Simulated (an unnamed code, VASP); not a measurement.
## LiNbO3: VASP beside the unnamed code

```
CELL_PARAMETERS angstrom
2.57510 1.48673 4.62177
-2.57510 1.48673 4.62177
0.00000 -2.97347 4.62177
ATOMIC_POSITIONS crystal
Li 0.27766 0.27766 0.27766
Li 0.77766 0.77766 0.77766
Nb 0.99563 0.99563 0.99563
Nb 0.49563 0.49563 0.49563
O 0.10257 0.35854 0.71489
O 0.71489 0.10257 0.35854
O 0.35854 0.71489 0.10257
O 0.21489 0.85854 0.60257
O 0.85854 0.60257 0.21489
O 0.60257 0.21489 0.85854
```

Alike in both runs: functional PBE; k mesh 7 × 7 × 7; occupations fermi-dirac, width 0.02 eV; no spin polarisation.

The unnamed code relaxed the structure, and its values are those at the end. VASP's run is a single point on that final structure, the one shown.

|  | VASP | unnamed code |
| --- | --- | --- |
| version | VASP 6.6.1 | unnamed code |
| potentials or method | VASP PAW PBE potentials, release 64 (Li_sv, Nb_sv, O) | plane-wave PAW, scalar-relativistic |
| plane-wave cutoff (eV) | 520 | 420 |
| valence electrons in the cell | 68 | 68 |

|  | VASP | unnamed code | unnamed code less VASP |
| --- | --- | --- | --- |
| gap on the k mesh at the Fermi level (eV) | 3.56 | 3.57 | +0.014 |
| rms of the force components (eV/Å) | 0.010 | 0.006 | -0.0040 |

The unnamed code's warnings: stress scf threshold loose.

Noted on VASP's run: the cutoff is under 1.25 times that of the potentials, so the pressure is a little rough.

How long it took:

- unnamed code: 12 s of wall time on 4 threads of an Intel Xeon 6975P-C (Granite Rapids), started by `dft run input.yaml --threads 4 --pin off --max-ram 8192MiB --backend cpu --events-out ev --progress --plain --runs-dir out`.

Each time is that of a single run on a host shared with other jobs, which can slow it. The unnamed code's time covers its whole relaxation, of 5 steps. The unnamed code was a development build. These times show the scale of the cost.
